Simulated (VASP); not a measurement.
A run of VASP 6.6.1 is set up as follows.

Contents of INCAR:

```
SYSTEM = CdF2
ALGO     = Normal         ! electronic algorithm
EDIFF    = 1E-8           ! SCF threshold, eV
ENCUT    = 520            ! plane-wave cutoff, eV
IBRION   = 6              ! ionic algorithm
ISIF     = 2              ! what is computed and relaxed
ISMEAR   = 0              ! smearing method
LASPH    = .TRUE.         ! aspherical terms in the spheres
LCHARG   = .TRUE.         ! write CHGCAR
LMIXTAU  = .TRUE.       
LREAL    = .FALSE.        ! projectors in reciprocal space
LWAVE    = .FALSE.        ! write WAVECAR
METAGGA  = R2SCAN         ! meta-GGA
NBANDS   = 20             ! bands
NELM     = 60             ! most SCF steps
NFREE    = 2            
NSW      = 1              ! ionic steps
POTIM    = 0.015          ! step
PREC     = Accurate       ! precision mode
SIGMA    = 0.01           ! smearing width, eV
```

KPOINTS

```
k-points
0
G
  8 8 8
  0 0 0
```

Contents of POSCAR:

```
CdF2
1.0
    2.6456748444      2.6456748444      0.0000000000
   -2.6456748444      2.6456748444      0.0000000000
    0.0000000000      2.6456748444      2.6456748444
Cd F
1 2
Direct
    0.0000000000      0.0000000000      0.0000000000
    0.2500000000      0.7500000000      0.5000000000
    0.7500000000      0.2500000000      0.5000000000
```

Potentials or basis: VASP PAW PBE potentials, release 64 (Cd, F).

Launch:

```console
$ cat potpaw_PBE.64/Cd/POTCAR potpaw_PBE.64/F/POTCAR > POTCAR
$ mpirun -np 1 vasp_std > vasp.out
```

Question: What does it give for the highest phonon frequency at Γ, LO-TO splitting left out?

Answer: 354 cm⁻¹.

Phonon frequencies in cm⁻¹ (negative: imaginary):
```
              q point                       frequencies
(0.000, 0.000, 0.000)  -1 -1 -1 275 275 275 354 354 354
```

Caveat: the cell stands under pressure or tension, which shifts response properties.

Cost: the r2SCAN phonon run behind this took 12 min on one MPI rank of Intel Xeon Platinum 8259CL (Skylake/Cascade Lake). The host was shared with other jobs, which can slow a run.
